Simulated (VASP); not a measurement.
Wanted: the native input for a VASP 6.6.1 run.

* Task: single point
* Functional: BLYP
* Potentials or basis: VASP PAW PBE potentials, release 64 (V_sv, O)
* Cutoff: 600 eV
* k mesh: 6 × 6 × 9
* Occupations: fermi-dirac, width 0.05 eV
* Spin: collinear spin, ferromagnetic start
* Starting moments: [2.0, 2.0, 0.0, 0.0, 0.0, 0.0] μB
* Dipole correction: no
* Further INCAR settings: ALGO = Normal; EDIFF = 1e-06; NBANDS = 38

The structure of VO2 lies in POSCAR:

```
VO2
1.0
    4.5665141372      0.0000000000      0.0000000000
    0.0000000000      4.5665141372      0.0000000000
    0.0000000000      0.0000000000      3.0845131470
V O
2 4
Direct
    0.5000000000      0.5000000000      0.5000000000
    0.0000000000      0.0000000000      0.0000000000
    0.2003580000      0.7996420000      0.5000000000
    0.7996420000      0.2003580000      0.5000000000
    0.7003580000      0.7003580000      0.0000000000
    0.2996420000      0.2996420000      0.0000000000
```

The input as run:

INCAR

```
SYSTEM = VO2
PREC = Accurate
ENCUT = 600
EDIFF = 1E-6
ISMEAR = -1
SIGMA = 0.05
LREAL = .False.
LASPH = .True.
NELM = 200
ALGO = Normal
ISIF = 2
LWAVE = .False.
LCHARG = .False.
ISPIN = 2
MAGMOM = 2 2 0 0 0 0
LORBIT = 11
LMAXMIX = 4
GGA = B5
ALDAX = 1.0
AGGAX = 1.0
AGGAC = 1.0
ALDAC = 0.0
NBANDS = 38
GGA_COMPAT = .False.
```

KPOINTS

```
regular mesh
0
Gamma
  6 6 9
  0 0 0
```

Potentials or basis: VASP PAW PBE potentials, release 64 (V_sv, O).

Launch:

```console
$ cat potpaw_PBE.64/V_sv/POTCAR potpaw_PBE.64/O/POTCAR > POTCAR
$ mpirun -np 1 vasp_std > vasp.out
```

It gave:

* Pressure: -9.9 GPa
* Largest force: 0.221 eV/Å
* Band gap on the k mesh: zero (filled and empty bands overlap)
* Net moment: 2.00 μB per cell
* Site moments: V +1.09; O -0.07 μB
* Valence electrons inside the program's atomic spheres: V 11.31; O 5.01

Caveat: the stress differs along the axes, from -20 to -5 GPa; the PAW data sets were made with another functional, which shifts forces and pressure a little; semilocal functionals often make such compounds metallic where correlation or magnetic order opens a gap, which also shifts bond lengths.

It took 7.7 min on 1 thread of Oxide Virtual Turin-like Processor, with other jobs on the host, peak memory 0.31 GiB.
